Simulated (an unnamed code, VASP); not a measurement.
**Two plane-wave programs on Cu**

The input INCAR:

```
SYSTEM = Cu
PREC     = Accurate       ! precision mode
ENCUT    = 520            ! plane-wave cutoff, eV
EDIFF    = 1E-7           ! SCF threshold, eV
ISMEAR   = 0              ! smearing method
SIGMA    = 0.15           ! smearing width, eV
LREAL    = .FALSE.        ! projectors in reciprocal space
LASPH    = .TRUE.         ! aspherical terms in the spheres
NELM     = 60             ! most SCF steps
ALGO     = Fast           ! electronic algorithm
ISIF     = 2              ! what is computed and relaxed
LWAVE    = .FALSE.        ! write WAVECAR
LCHARG   = .FALSE.        ! write CHGCAR
GGA      = PS             ! functional
NBANDS   = 12             ! bands
```

File KPOINTS:

```
Automatic mesh
0
G
  22 22 22
  0 0 0
```

POSCAR

```
Cu
1.0
    0.0000000000      2.0488885497      1.7816422171
    1.5143958845      0.0000000000      1.7816422171
    1.5143958845      2.0488885497      0.0000000000
Cu
1
Direct
    0.0000000000      0.0000000000      0.0000000000
```

Input for the unnamed code:

```yaml
crystal:
  lattice:
    - [0.0, 2.0488885497, 1.7816422171]
    - [1.5143958845, 0.0, 1.7816422171]
    - [1.5143958845, 2.0488885497, 0.0]
  atoms:
    - { symbol: Cu, position: [0.0, 0.0, 0.0] }
basis:
  ecutwfc: 520.0
kpoints:
  mp_grid: { grid: [22, 22, 22] }
hamiltonian:
  xc: pbesol
  pseudopotentials: { kind: paw, paw: { folder: soft_1 } }
scf:
  occupations: { method: gaussian, width: 0.15 }
output:
  forces: true
  stress: true
  eigenvalues: true
```

Change from the starting cell: engineering shear strain xy +0.0000, strain +e along x and -e along y -0.1500.

Alike in both runs: task single point; functional PBEsol; k mesh 22 × 22 × 22; occupations gaussian, width 0.15 eV; no spin polarisation.

```csv
,VASP,unnamed code
version,VASP 6.6.1,unnamed code
potentials or method,"VASP PAW PBE potentials, release 64 (Cu)","scalar-relativistic, plane waves, PAW"
plane-wave cutoff (eV),520,520
valence electrons in the cell,11,19
```

```tsv
	VASP	unnamed code	unnamed code less VASP
gap on the k mesh at the Fermi level (eV)	none	none	-
pressure (GPa)	8.1	7.2	-0.93
traceless stress, the component that is largest in VASP (GPa)	-15.92	-16.03	-0.114
```

VASP's potentials were made for PBE, not for PBEsol, and the unnamed code warns of the same on its side. A gap of «none» marks a metal or a gap that the smearing closes. VASP's potentials hold 11 valence electrons a cell and the unnamed code's 19, so a difference there can come from the potentials and not from the codes.

Run times:

- unnamed code: 35 s of wall time on 1 thread of an Arm Neoverse N1, started by `dft run input.yaml --threads 1 --pin off --max-ram 2048MiB --backend cpu --events-out ev --progress --plain --runs-dir out`.

Each run was timed once on a shared host, so it is rough. A run may also have computed things that aren't shown. The unnamed code was a development build.
